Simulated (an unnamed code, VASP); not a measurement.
**Ta3AsAu2O13 in VASP and in the unnamed code**

File INCAR:

```
PREC = Accurate
ENCUT = 520
EDIFF = 1E-6
ISMEAR = -1
SIGMA = 0.05
LREAL = Auto
LASPH = True
NELM = 80
ALGO = Normal
ISIF = 2
LWAVE = False
LCHARG = False
GGA = RP
NBANDS = 84
```

Contents of KPOINTS:

```
Automatic mesh
0
Gamma
  4 4 3
```

The input POSCAR:

```
Ta3AsAu2O13
1.0
    5.7238500000     -0.0074500000     -0.0040300000
    1.3027900000      6.2549900000      0.0056100000
    0.2757400000      1.3007400000      8.3675400000
Ta As Au O
3 1 2 13
Direct
    0.2171300000      0.3052100000      0.5843100000
    0.0332500000      0.1112300000      0.9985500000
    0.5824800000      0.6214500000      0.5048200000
    0.5870700000      0.8969100000      0.8304900000
    0.5800400000      0.0922800000      0.1861300000
    0.0448500000      0.8207700000      0.4468200000
    0.6620100000      0.6972600000      0.7108800000
    0.5163200000      0.1341800000      0.6962500000
    0.8509800000      0.8877300000      0.9193200000
    0.3446600000      0.8700300000      0.9465100000
    0.7301500000      0.2924000000      0.0309500000
    0.2462200000      0.2180900000      0.1107500000
    0.1290000000      0.0939800000      0.4910400000
    0.4803200000      0.3888700000      0.4349900000
    0.0596600000      0.2668500000      0.7859400000
    0.9333000000      0.5324000000      0.4564500000
    0.4997500000      0.8516100000      0.3497100000
    0.2525600000      0.6298800000      0.6247300000
    0.9187800000      0.9517500000      0.2263600000
```

Contents of input.yaml:

```yaml
crystal:
  lattice:
    - [5.72385, -0.00745, -0.00403]
    - [1.30279, 6.25499, 0.00561]
    - [0.27574, 1.30074, 8.36754]
  atoms:
    - { symbol: Ta, position: [0.21713, 0.30521, 0.58431] }
    - { symbol: Ta, position: [0.03325, 0.11123, 0.99855] }
    - { symbol: Ta, position: [0.58248, 0.62145, 0.50482] }
    - { symbol: As, position: [0.58707, 0.89691, 0.83049] }
    - { symbol: Au, position: [0.58004, 0.09228, 0.18613] }
    - { symbol: Au, position: [0.04485, 0.82077, 0.44682] }
    - { symbol: O, position: [0.66201, 0.69726, 0.71088] }
    - { symbol: O, position: [0.51632, 0.13418, 0.69625] }
    - { symbol: O, position: [0.85098, 0.88773, 0.91932] }
    - { symbol: O, position: [0.34466, 0.87003, 0.94651] }
    - { symbol: O, position: [0.73015, 0.2924, 0.03095] }
    - { symbol: O, position: [0.24622, 0.21809, 0.11075] }
    - { symbol: O, position: [0.129, 0.09398, 0.49104] }
    - { symbol: O, position: [0.48032, 0.38887, 0.43499] }
    - { symbol: O, position: [0.05966, 0.26685, 0.78594] }
    - { symbol: O, position: [0.9333, 0.5324, 0.45645] }
    - { symbol: O, position: [0.49975, 0.85161, 0.34971] }
    - { symbol: O, position: [0.25256, 0.62988, 0.62473] }
    - { symbol: O, position: [0.91878, 0.95175, 0.22636] }
kpoints:
  mp_grid: { grid: [4, 4, 3] }
  band_path:
    path: [[0.5, 0.0, 0.0], [0.0, 0.0, 0.0], [0.0, 0.0, -0.5]]
    npoints: 12
scf:
  occupations: { method: fermi_dirac, width: 0.05 }
hamiltonian:
  xc: rpbe
  pseudopotentials: { kind: all_electron, lapw: { basis_error: 0.003 } }
output:
  forces: true
  stress: true
  eigenvalues: true
```

Alike in both runs: functional RPBE; k mesh 4 × 4 × 3; occupations fermi-dirac, width 0.05 eV; no spin polarisation.

|  | VASP | unnamed code |
| --- | --- | --- |
| version | VASP 6.6.1 | unnamed code |
| potentials or method | VASP PAW PBE potentials, release 64 (Ta_pv, As, Au, O), cutoff 520 eV | all-electron LAPW, scalar-relativistic |
| task | single point | band structure |

|  | VASP | unnamed code | unnamed code less VASP |
| --- | --- | --- | --- |
| gap on the k mesh at the Fermi level (eV) | 1.28 | 1.31 | +0.033 |
| least direct gap on the mesh (eV) | 1.34 | 1.38 | +0.042 |
| pressure (GPa) | 3.9 | 3.1 | -0.83 |
| traceless stress, the component that is largest in VASP (GPa) | 0.41 | 0.29 | -0.111 |
| rms of the force components (eV/Å) | 0.148 | 0.078 | -0.0697 |

VASP's potentials were made for PBE, not for RPBE. Atom by atom the forces differ by 0.108 eV/Å (rms over components). The unnamed code ran all-electron here, and VASP with PAW potentials.

Neither program's run includes spin-orbit coupling.

Cost of the runs:

|  | VASP | unnamed code |
| --- | --- | --- |
| wall time | not given | 23 min |
| run on | 1 core | 8 threads |
| processor | Intel Xeon Platinum 8259CL (Skylake/Cascade Lake) | Arm Neoverse V1 |
| launch command | `mpirun -np 1 vasp_std > vasp.out` | `dft run input.yaml --threads 8 --pin off --max-ram 24576MiB --backend cpu --events-out ev --progress --plain --runs-dir out` |

Each run was timed once on a host shared with other jobs, which can slow it. A time includes anything else that the run computed. The unnamed code was a development build.
